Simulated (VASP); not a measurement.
# Fe (P6_3/mmc) in VASP: further runs, part 2 of 2

VASP 6.6.1. The steps go on from the part before.

## Step 4: Relaxation of cell and atoms, PBEsol

This run uses another cell than the first one, of 13.45 Å³/atom, 1.126 times its volume.

File INCAR:

```
ALGO = Fast ; EDIFF = 1E-6
EDIFFG = -0.01 ; ENCUT = 600
GGA = PS ; IBRION = 2
ISIF = 3 ; ISMEAR = 0
LASPH = True ; LCHARG = False
LREAL = False ; LWAVE = False
NELM = 60 ; NSW = 100
PREC = Accurate ; SIGMA = 0.1
```

File KPOINTS:

```
k-points
0
Gamma
  15 15 10
```

File POSCAR:

```
Fe
1.0
    3.5935354581      0.0000000000      0.0000000000
   -1.7967677291      3.1120929961      0.0000000000
    0.0000000000      0.0000000000      4.8090459567
Fe
4
Direct
    0.3333333333      0.6666666667      0.4640515197
    0.6666666667      0.3333333333      0.9640515197
    0.6666666667      0.3333333333      0.5359484803
    0.3333333333      0.6666666667      0.0359484803
```

Potentials or basis: VASP PAW PBE potentials, release 64 (Fe).

Started as:

```sh
$ cat potpaw_PBE.64/Fe/POTCAR > POTCAR
$ mpirun -np 1 vasp_std > vasp.out
```

OUTCAR:

```text
EDIFF = 1E-6
   EDIFFG = -0.01
   ENCUT = 600
   GGA = PS
   IBRION = 2
   ISIF = 3
   ISMEAR = 0
   LASPH = True
   LREAL = False
   NELM = 60
   NSW = 100
   PREC = Accurate

 ion  position               nearest neighbor table
   1  0.333  0.667  0.464-   4 2.06   3 2.10   3 2.10   3 2.10   4 2.75
   2  0.667  0.333  0.964-   3 2.06   4 2.10   4 2.10   4 2.10   3 2.75
   3  0.667  0.333  0.536-   2 2.06   1 2.10   1 2.10   1 2.10   2 2.75
   4  0.333  0.667  0.036-   1 2.06   2 2.10   2 2.10   2 2.10   1 2.75

  LATTYP: Found a hexagonal cell.
 ALAT       =     3.5935354581
 C/A-ratio  =     1.3382492013

  Lattice vectors:

 A1 = (   3.5935354581,   0.0000000000,   0.0000000000)
 A2 = (  -1.7967677291,   3.1120929961,   0.0000000000)
 A3 = (   0.0000000000,   0.0000000000,   4.8090459567)

Analysis of symmetry for initial positions (statically):
=====================================================================
 Subroutine PRICEL returns:
 Original cell was already a primitive cell.

 Routine SETGRP: Setting up the symmetry group for a
 hexagonal supercell.

 Subroutine GETGRP returns: Found 24 space group operations
 (whereof 12 operations were pure point group operations)
 out of a pool of 24 trial point group operations.

The static configuration has the point symmetry D_3d.
 The point group associated with its full space group is D_6h.

Analysis of symmetry for dynamics (positions and initial velocities):
=====================================================================
 Subroutine PRICEL returns:
 Original cell was already a primitive cell.

 Routine SETGRP: Setting up the symmetry group for a
 hexagonal supercell.

 Subroutine GETGRP returns: Found 24 space group operations
 (whereof 12 operations were pure point group operations)
 out of a pool of 24 trial point group operations.

The dynamic configuration has the point symmetry D_3d.
 The point group associated with its full space group is D_6h.

[... 130 lines left out ...]
   IVDW    =     0    specifies the selected vdW correction
   LEPSILON=     F    determine dielectric tensor
   LRPA    =     F    only Hartree local field effects (RPA)
 conjugate gradient relaxation of ions
 non-spin polarized calculation
 RMM-DIIS sequential band-by-band and
 Gauss-broadening in eV      SIGMA  =   0.10
  energy-cutoff  :      600.00
  volume of cell :       53.78
 maximum number of plane-waves:      1818
 NGX is ok and might be reduce to    30
   NGX = 15   NGY = 15   NGZ = 19

--------------------------------------- Ionic step        1  -------------------------------------------

 number of electron      31.9999990 magnetization

 Free energy of the ion-electron system (eV)
  ---------------------------------------------------
  ext. energy  EPLUGINS =         0.00000000
  ---------------------------------------------------
  free energy    TOTEN  =       -30.95566546 eV

  energy without entropy =      -30.92744170  energy(sigma->0) =      -30.94155358

------------------------ aborting loop because EDIFF is reached ----------------------------------------

  FORCE on cell =-STRESS in cart. coord.  units (eV):
  Direction    XX          YY          ZZ          XY          YZ          ZX
  --------------------------------------------------------------------------------------
  -------------------------------------------------------------------------------------
  Total       -0.5988256     -0.5988256     -0.6925603      0.0000000      0.0000000      0.0000000
  in kB      -17.8392879    -17.8392879    -20.6316883      0.0000000      0.0000000      0.0000000
  external PRESSURE =     -18.7700881 kB  Pullay stress =       0.0000000 kB
[... 291 lines left out ...]
--------------------------------------- Ionic step        9  -------------------------------------------

 number of electron      31.9999998 magnetization

 Free energy of the ion-electron system (eV)
  ---------------------------------------------------
  ext. energy  EPLUGINS =         0.00000000
  ---------------------------------------------------
  free energy    TOTEN  =       -30.96052532 eV

  energy without entropy =      -30.93193642  energy(sigma->0) =      -30.94623087

 E-fermi :   4.2809     XC(G=0): -12.1401

 val. band max:        4.2766053326   @ k =   0.3333   0.3333   0.5000
 cond. band min:       4.2824095212   @ k =   0.4667   0.0000   0.4000
 fundamental gap:      0.0058041887
 Fermi energy:         4.2809375142

 k-point     1 :       0.0000    0.0000    0.0000
  band No.  band energies     occupation
      1      -3.0368      2.00000
      2       0.5936      2.00000
      3       0.5936      2.00000
      4       0.5937      2.00000
      5       1.0536      2.00000
      6       1.5705      2.00000
[... 541 lines left out ...]
     19       5.5612      0.00000
     20       5.8403      0.00000

 [... further k-points ...]

------------------------ aborting loop because EDIFF is reached ----------------------------------------

  FORCE on cell =-STRESS in cart. coord.  units (eV):
  Direction    XX          YY          ZZ          XY          YZ          ZX
  --------------------------------------------------------------------------------------
  -------------------------------------------------------------------------------------
  Total       -0.0113239     -0.0113239      0.0139865      0.0000000      0.0000000      0.0000000
  in kB       -0.3416345     -0.3416345      0.4219656      0.0000000      0.0000000      0.0000000
  external PRESSURE =      -0.0871012 kB  Pullay stress =       0.0000000 kB
[... 19 lines left out ...]
  FREE ENERGIE OF THE ION-ELECTRON SYSTEM (eV)
  ---------------------------------------------------
  free  energy   TOTEN  =       -30.9605253204 eV

  energy  without entropy=      -30.9319364164  energy(sigma->0) =      -30.94623087

 reached required accuracy - stopping structural energy minimisation
```

CONTCAR:

```text
Fe
   1.00000000000000
     3.5842500332922276    0.0000000000001504    0.0000000000000000
    -1.7921250166958542    3.1040515823315786   -0.0000000000000000
     0.0000000000000000    0.0000000000000000    4.7732698140955527
  Fe
     4
Direct
     0.3333333332999970    0.6666666667000030    0.4656453874148751
     0.6666666667000030    0.3333333332999970    0.9656453874148752
     0.6666666667000030    0.3333333332999970    0.5343546125851248
     0.3333333332999970    0.6666666667000030    0.0343546125851248

  0.00000000E+00  0.00000000E+00  0.00000000E+00
  0.00000000E+00  0.00000000E+00  0.00000000E+00
  0.00000000E+00  0.00000000E+00  0.00000000E+00
  0.00000000E+00  0.00000000E+00  0.00000000E+00
```

Run time: 9.9 min. Hardware: 1 thread of Intel Xeon 6975P-C (Granite Rapids), shared host; peak memory 0.32 GiB.

What came out:

```
Free energy                            : -30.9605 eV
Relaxed volume                         : 13.28 Å³/atom
Relaxed cell                           : a = 3.584 Å, b = 3.584 Å, c = 4.773 Å, α = 90.00°, β = 90.00°, γ = 120.00°
Space group after relaxing (to 0.05 Å) : P6_3/mmc (No. 194)
Energy gained by relaxing              : 1.2 meV/atom
Ionic steps                            : 9
Pressure after relaxing                : 0.0 GPa
Largest force after relaxing           : 0.004 eV/Å
Band gap on the k mesh                 : zero (band 16 reaches 4.80 eV, above the bottom of band 17 at 3.15 eV)
```

Forces in eV/Å, atoms in the order of the input:
```
Fe   0.000  0.000  0.004
Fe   0.000  0.000  0.004
Fe   0.000  0.000 -0.004
Fe   0.000  0.000 -0.004
```

The path:
```csv
step,energy change (eV),largest force (eV/Å),pressure (GPa),volume (Å³)
1,0.0000,0.0345,-1.88,53.78
2,0.0000,0.1099,2.11,52.56
3,-0.0038,0.0725,0.10,53.17
4,-0.0045,0.0332,-0.01,53.13
5,-0.0048,0.0029,0.09,53.09
6,-0.0048,0.0036,-0.18,53.15
7,-0.0048,0.0027,-0.08,53.14
8,-0.0048,0.0038,-0.15,53.14
9,-0.0049,0.0042,-0.01,53.11
```

Final structure:
```
Fe
1.0
     3.58425    0.00000    0.00000
    -1.79213    3.10405    0.00000
     0.00000    0.00000    4.77327
Fe
4
Direct
  0.33333 0.66667 0.46565
  0.66667 0.33333 0.96565
  0.66667 0.33333 0.53435
  0.33333 0.66667 0.03435
```

Caveat: the PAW data sets were made with another functional, which shifts forces and pressure a little; the run has no spin polarisation. Spin polarisation is off, so any magnetic state and its effect on volume and gap are missing.
